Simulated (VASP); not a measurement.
Cd3Te2:

```
Cd Te
1.0
     4.23325    2.44407    2.62043
    -4.23325    2.44407    2.62043
     0.00000   -4.88814    2.62043
Cd Te
3 2
Direct
  0.50000 0.00000 0.50000
  0.50000 0.50000 0.00000
  0.00000 0.50000 0.50000
  0.19673 0.19673 0.19673
  0.80327 0.80327 0.80327
```

The cell was generated, and may not be a known phase.

* Program: VASP 6.6.1
* Task: relaxation of cell and atoms
* Functional: PBE
* Potentials or basis: VASP PAW PBE potentials, release 64 (Cd, Te)
* Cutoff: 500 eV
* k mesh: 3 × 3 × 3
* Occupations: gaussian, width 0.2 eV
* Spin: no spin polarisation

At the start: pressure 5.3 GPa; volume 32.53 Å³/atom.

How do energy, volume and symmetry change on relaxing?

Over 7 steps the energy falls by 112.9 meV/atom and the volume is 39.54 Å³/atom (+21.5 %); space group R-3m (No. 166, to 0.1 Å) before and after.

Step by step:
```csv
step,energy change (eV),largest force (eV/Å),pressure (GPa),volume (Å³)
1,0.0000,0.1344,5.35,162.67
2,-0.4862,0.3453,0.62,189.58
3,-0.5030,0.4108,-0.32,198.46
4,-0.5037,0.4005,-0.19,197.11
5,-0.5420,0.2239,-0.06,197.40
6,-0.5642,0.0152,0.23,197.70
7,-0.5644,0.0382,0.27,197.72
```

Final structure:
```cif
data_structure
_symmetry_space_group_name_H-M 'P 1'
_symmetry_Int_Tables_number 1
_cell_length_a 5.8725
_cell_length_b 5.8725
_cell_length_c 5.8725
_cell_angle_alpha 96.906
_cell_angle_beta 96.906
_cell_angle_gamma 96.906
_cell_volume 197.72
loop_
_atom_site_label
_atom_site_type_symbol
_atom_site_fract_x
_atom_site_fract_y
_atom_site_fract_z
_atom_site_occupancy
Cd1 Cd 0.50000 0.00000 0.50000 1
Cd2 Cd 0.50000 0.50000 0.00000 1
Cd3 Cd 0.00000 0.50000 0.50000 1
Te1 Te 0.20394 0.20394 0.20394 1
Te2 Te 0.79606 0.79606 0.79606 1
```

Caveat: the k points lie up to 0.36 Å⁻¹ apart in the final cell; the volume moved by over 15 % at a fixed basis, so the end points are rough; the relaxation stopped at a loose force limit of 0.08 eV/Å, so its end isn't a converged minimum.

Run time: the PBE cell relaxation behind this (5 atoms in its input) took 3.2 min of wall time on one MPI rank of Intel Xeon (Emerald Rapids). Command: `mpirun -np 1 vasp_std > vasp.out`. The host was shared with other jobs, which can slow a run.
